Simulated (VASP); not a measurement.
# Nb2SnSe (R-3m) in VASP: a series of runs, part 2 of 2

VASP 6.6.1. The steps go on from the part before.

## (3) Single point, PBE

Contents of INCAR:

```
ALGO = Normal
EDIFF = 1E-6
ENCUT = 500
GGA = PE
GGA_COMPAT = False
ISIF = 2
ISMEAR = 0
LASPH = True
LCHARG = False
LREAL = False
LWAVE = False
NBANDS = 31
NELM = 120
PREC = Accurate
SIGMA = 0.15
```

Contents of KPOINTS:

```
k-points
0
Gamma
  4 4 4
```

Contents of POSCAR:

```
Nb2SnSe
1.0
    1.8892259271      1.0907450976      6.6795920507
   -1.8892259271      1.0907450976      6.6795920507
    0.0000000000     -2.1814901952      6.6795920507
Nb Sn Se
2 1 1
Direct
    0.7698746265      0.7698746265      0.7698746265
    0.2301253735      0.2301253735      0.2301253735
    0.0000000000      0.0000000000      0.0000000000
    0.5000000000      0.5000000000      0.5000000000
```

Potentials or basis: VASP PAW PBE potentials, release 64 (Nb_sv, Sn_d, Se).

Started as:

```bash
$ cat potpaw_PBE.64/Nb_sv/POTCAR potpaw_PBE.64/Sn_d/POTCAR potpaw_PBE.64/Se/POTCAR > POTCAR
$ mpirun -np 1 vasp_std > vasp.out
```

OUTCAR:

```text
EDIFF = 1E-6
   ENCUT = 500
   GGA = PE
   ISIF = 2
   ISMEAR = 0
   LASPH = True
   LREAL = False
   NELM = 120
   PREC = Accurate

 ion  position               nearest neighbor table
   1  0.770  0.770  0.770-   4 2.53   4 2.53   4 2.53   3 3.01   3 3.01   3 3.01
   2  0.230  0.230  0.230-   4 2.53   4 2.53   4 2.53   3 3.01   3 3.01   3 3.01
   3  0.000  0.000  0.000-   1 3.01   1 3.01   2 3.01   2 3.01   1 3.01   2 3.01
   4  0.500  0.500  0.500-   2 2.53   2 2.53   1 2.53   1 2.53   2 2.53   1 2.53

  LATTYP: Found a trigonal (rhomboedric) cell.
 ALAT       =     7.0267951041
 COS(alpha) =     0.8554283260

  Lattice vectors:

 A1 = (   1.8892259271,   1.0907450976,   6.6795920507)
 A2 = (  -1.8892259271,   1.0907450976,   6.6795920507)
 A3 = (   0.0000000000,  -2.1814901952,   6.6795920507)

Analysis of symmetry for initial positions (statically):
=====================================================================
 Subroutine PRICEL returns:
 Original cell was already a primitive cell.

 Routine SETGRP: Setting up the symmetry group for a
 trigonal (rhombohedral) supercell.

 Subroutine GETGRP returns: Found 12 space group operations
 (whereof 12 operations were pure point group operations)
 out of a pool of 12 trial point group operations.

The static configuration has the point symmetry D_3d.

Analysis of symmetry for dynamics (positions and initial velocities):
=====================================================================
 Subroutine PRICEL returns:
 Original cell was already a primitive cell.

 Routine SETGRP: Setting up the symmetry group for a
 trigonal (rhombohedral) supercell.

 Subroutine GETGRP returns: Found 12 space group operations
 (whereof 12 operations were pure point group operations)
 out of a pool of 12 trial point group operations.

The dynamic configuration has the point symmetry D_3d.

 Subroutine INISYM returns: Found 12 space group operations
[... 106 lines left out ...]
   IALGO  =     38    algorithm
   IMIX   =      4    mixing-type and parameters
     AMIX     =   0.40;   BMIX     =  1.00
     AMIX_MAG =   1.60;   BMIX_MAG =  1.00
  volume/ion in A,a.u.               =      20.65       139.33
  Fermi-wavevector in a.u.,A,eV,Ry     =   1.346970  2.545405 24.685441  1.814329
  Thomas-Fermi vector in A             =   2.474759
   LORBIT       =      0    0 simple, 1 ext, 2 COOP (PROOUT), +10 PAW based schemes
   GGA     = PE    functional components
   LHFCALC =     F    Hartree Fock is set to
   AEXX    =    0.0000 exact exchange contribution
   IVDW    =     0    specifies the selected vdW correction
   LEPSILON=     F    determine dielectric tensor
   LRPA    =     F    only Hartree local field effects (RPA)
 non-spin polarized calculation
 Gauss-broadening in eV      SIGMA  =   0.15
  energy-cutoff  :      500.00
  volume of cell :       82.59
 maximum number of plane-waves:      2110
 NGX is ok and might be reduce to    54
   NGX = 25   NGY = 25   NGZ = 25

 number of electron      45.9999997 magnetization

 Free energy of the ion-electron system (eV)
  ---------------------------------------------------
  ext. energy  EPLUGINS =         0.00000000
  ---------------------------------------------------
  free energy    TOTEN  =       -27.79984633 eV

  energy without entropy =      -27.77285759  energy(sigma->0) =      -27.78635196

 E-fermi :   9.7046     XC(G=0): -11.3286

 val. band max:        9.6860307421   @ k =   0.2500   0.2500   0.0000
 cond. band min:       9.7256552047   @ k =   0.5000   0.2500   0.2500
 fundamental gap:      0.0396244625
 Fermi energy:         9.7045726747

 k-point     1 :       0.0000    0.0000    0.0000
  band No.  band energies     occupation
      1     -45.8587      2.00000
      2     -45.8314      2.00000
      3     -22.0818      2.00000
      4     -21.9564      2.00000
      5     -21.9564      2.00000
      6     -21.9181      2.00000
[... 431 lines left out ...]
     30      13.5198      0.00000
     31      14.6304      0.00000

------------------------ aborting loop because EDIFF is reached ----------------------------------------

  FORCE on cell =-STRESS in cart. coord.  units (eV):
  Direction    XX          YY          ZZ          XY          YZ          ZX
  --------------------------------------------------------------------------------------
  -------------------------------------------------------------------------------------
  Total       -0.1048982     -0.1048982      0.2075945      0.0000000     -0.0000000      0.0000000
  in kB       -2.0350275     -2.0350275      4.0273376      0.0000000     -0.0000000      0.0000000
  external PRESSURE =      -0.0142391 kB  Pullay stress =       0.0000000 kB

 VOLUME and BASIS-vectors are now :
 -----------------------------------------------------------------------------
  energy-cutoff  :      500.00
  volume of cell :       82.59
      direct lattice vectors                 reciprocal lattice vectors
     1.889225927  1.090745098  6.679592051     0.264658659  0.152800748  0.049903247
    -1.889225927  1.090745098  6.679592051    -0.264658659  0.152800748  0.049903247
     0.000000000 -2.181490195  6.679592051     0.000000000 -0.305601496  0.049903247

 POSITION                                       TOTAL-FORCE (eV/Angst)
 -----------------------------------------------------------------------------------
      0.00000      0.00000     15.42735        -0.000000      0.000000     -0.042519
      0.00000      0.00000      4.61143        -0.000000     -0.000000      0.042519
      0.00000      0.00000      0.00000        -0.000000      0.000000      0.000000
      0.00000      0.00000     10.01939         0.000000      0.000000     -0.000000
 -----------------------------------------------------------------------------------
    total drift:                               -0.000000      0.000000     -0.000000

  FREE ENERGIE OF THE ION-ELECTRON SYSTEM (eV)
  ---------------------------------------------------
  free  energy   TOTEN  =       -27.7998463321 eV

  energy  without entropy=      -27.7728575906  energy(sigma->0) =      -27.78635196
```

It took 4.1 min on 1 thread of Intel Xeon 8259CL, shared host; peak memory 0.39 GiB.

What came out:

```
Free energy            : -27.7998 eV
Pressure               : 0.0 GPa
Largest force          : 0.043 eV/Å
Band gap on the k mesh : zero (bands 23 and 24 overlap by 1.04 eV)
```

Forces in eV/Å, atoms in the order of the input:
```
Nb   0.000  0.000 -0.043
Nb   0.000  0.000  0.043
Sn   0.000  0.000  0.000
Se   0.000  0.000  0.000
```

Caveat: the k points lie up to 0.49 Å⁻¹ apart, too coarse for converged energies and pressures of a metal; spin-orbit coupling is left out, which moves the levels of the heavy elements.

The gap in the log of VASP goes by the Fermi energy; the results here count the filled bands.